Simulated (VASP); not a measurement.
Write the native input for VASP 6.6.1 that does the following.

| Property | Result |
| --- | --- |
| Task | single point |
| Functional | PBE |
| Potentials or basis | VASP PAW PBE potentials, release 64 (Mg, Se) |
| Cutoff | 600 eV |
| k mesh | 3 × 3 × 3 |
| Occupations | gaussian, width 0.15 eV |
| Spin | no spin polarisation |
| Dipole correction | no |
| Further INCAR settings | ALGO = Normal; EDIFF = 1e-06; NBANDS = 16 |

The structure of MgSe lies in POSCAR:

```
MgSe
1.0
    0.0000000000      3.6802908107      4.7859891732
    3.6872626131      0.0000000000      4.7859891732
    3.6872626131      3.6802908107      0.0000000000
Mg Se
2 2
Direct
    1.0087852030      1.0087852030     -0.0087852030
    0.5098534540      0.5098534540      0.4901465460
    0.0047287365      0.0047287365      0.4952712635
    0.5047287365      0.5047287365      0.9952712635
```

The cell was built from a structure type or drawn by symmetry, and may not be a known phase.

These files were run (other wordings do the same):

INCAR

```
ALGO = Normal
EDIFF = 1E-6
ENCUT = 600
GGA = PE
GGA_COMPAT = F
ISIF = 2
ISMEAR = 0
LASPH = T
LCHARG = F
LREAL = F
LWAVE = F
NBANDS = 16
NELM = 120
PREC = Accurate
SIGMA = 0.15
```

KPOINTS

```
k-points
0
Gamma
  3 3 3
```

Potentials or basis: VASP PAW PBE potentials, release 64 (Mg, Se).

Run with:

```console
$ cat potpaw_PBE.64/Mg/POTCAR potpaw_PBE.64/Se/POTCAR > POTCAR
$ mpirun -np 1 vasp_std > vasp.out
```

Results of the run:

| Quantity | Value |
| --- | --- |
| Pressure | 0.3 GPa |
| Largest force | 0.017 eV/Å |
| Band gap on the k mesh | 1.37 eV |

Caveat: the k points lie up to 0.46 Å⁻¹ apart; an odd mesh through Γ misses points on the zone boundary, where band edges can lie.

Run time: 30 s on 1 thread of Intel(R) Xeon(R) Platinum 8259CL CPU @ 2.50GHz (Skylake/Cascade Lake), with other jobs on the host, peak memory 0.29 GiB.
